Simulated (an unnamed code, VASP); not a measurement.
Two plane-wave programs on Ru5C

```
Ru C
1.0
     2.67406    0.00000    0.00000
    -1.33703    2.31580    0.00000
     0.00000    0.00000   25.39992
Ru C
5 1
Direct
  0.66667 0.33333 0.15748
  0.33333 0.66667 0.24068
  0.66667 0.33333 0.32402
  0.33333 0.66667 0.40785
  0.66667 0.33333 0.48819
  0.16667 0.33333 0.55433
```

Alike in both runs: task single point; functional LDA; k mesh 12 × 12 × 1; occupations gaussian, width 0.1 eV; collinear spin.

|  | VASP | unnamed code |
| --- | --- | --- |
| version | VASP 6.6.1 | unnamed code |
| potentials or method | VASP PAW LDA potentials, release 64 (Ru_pv, C) | scalar-relativistic, plane waves, PAW |
| plane-wave cutoff (eV) | 520 | 420 |
| valence electrons in the cell | 74 | 84 |

The unnamed code gave:

- gap on the k mesh at the Fermi level (eV): none
- rms of the force components (eV/Å): 1.165
- net moment per atom (μB): 0.00
- work function, face that differs most (eV): 7.25

**Question.** Which values does VASP return?

**Answer.** gap on the k mesh at the Fermi level (eV): none; rms of the force components (eV/Å): 1.164; net moment per atom (μB): 0.00; work function, face that differs most (eV): 7.25.

The unnamed code warns that its potentials were made for another functional, while VASP's fit it. LDA's correlation is that of Perdew and Zunger in VASP and of Perdew and Wang (1992) in the unnamed code. Atom by atom the forces differ by 0.016 eV/Å (rms over components). A gap of «none» marks a metal or a gap that the smearing closes. VASP's potentials hold 74 valence electrons a cell and the unnamed code's 84, so a difference there can come from the potentials and not from the codes. The unnamed code's warnings: seeded moment not kept.

Run times:

|  | VASP | unnamed code |
| --- | --- | --- |
| wall time | not given | 42 s |
| run on | 4 cores (one MPI rank each) | 2 threads |
| processor | virtual AMD Turin | Intel Xeon Platinum 8488C (Sapphire Rapids) |
| launch command | `mpirun -np 4 vasp_std > vasp.out` | `dft run input.yaml --threads 2 --pin off --max-ram 6144MiB --backend cpu --events-out ev --progress --plain --runs-dir out` |

Each run was timed once on a host shared with other jobs, which can slow it. A time includes anything else that the run computed. The unnamed code was a development build.
